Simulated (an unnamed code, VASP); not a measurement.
**One calculation of Cu, two programs**

```
Cu
1.0
     2.62380    0.00000    0.00000
    -1.31190    2.27227    0.00000
     0.00000    0.00000    3.79821
Cu
2
Cartesian
  0.0000 1.5148 0.9496
  1.3119 0.7574 2.8487
```

Alike in both runs: task single point; functional PBEsol; k mesh 24 × 24 × 12; occupations gaussian, width 0.15 eV; no spin polarisation.

|  | VASP | unnamed code |
| --- | --- | --- |
| version | VASP 6.6.1 | unnamed code |
| potentials or method | VASP PAW PBE potentials, release 64 (Cu) | scalar-relativistic, plane waves, PAW |
| plane-wave cutoff (eV) | 520 | 520 |
| valence electrons in the cell | 22 | 38 |

```tsv
	VASP	unnamed code	unnamed code less VASP
gap on the k mesh at the Fermi level (eV)	none	none	-
pressure (GPa)	3.3	2.7	-0.64
traceless stress, the component that is largest in VASP (GPa)	13.64	13.74	+0.104
```

VASP's potentials were made for PBE, not for PBEsol. A gap of «none» marks a metal or a gap that the smearing closes. VASP's potentials hold 22 valence electrons a cell and the unnamed code's 38, so a difference there can come from the potentials and not from the codes.

Time and hardware:

- unnamed code: 22 s of wall time on 1 thread of an Arm Neoverse N1, started by `dft run input.yaml --threads 1 --pin off --max-ram 2048MiB --backend cpu --events-out ev --progress --plain --runs-dir out`.

Each run was timed once on a shared host, so it is rough. A time includes anything else that the run computed. The unnamed code was a development build.
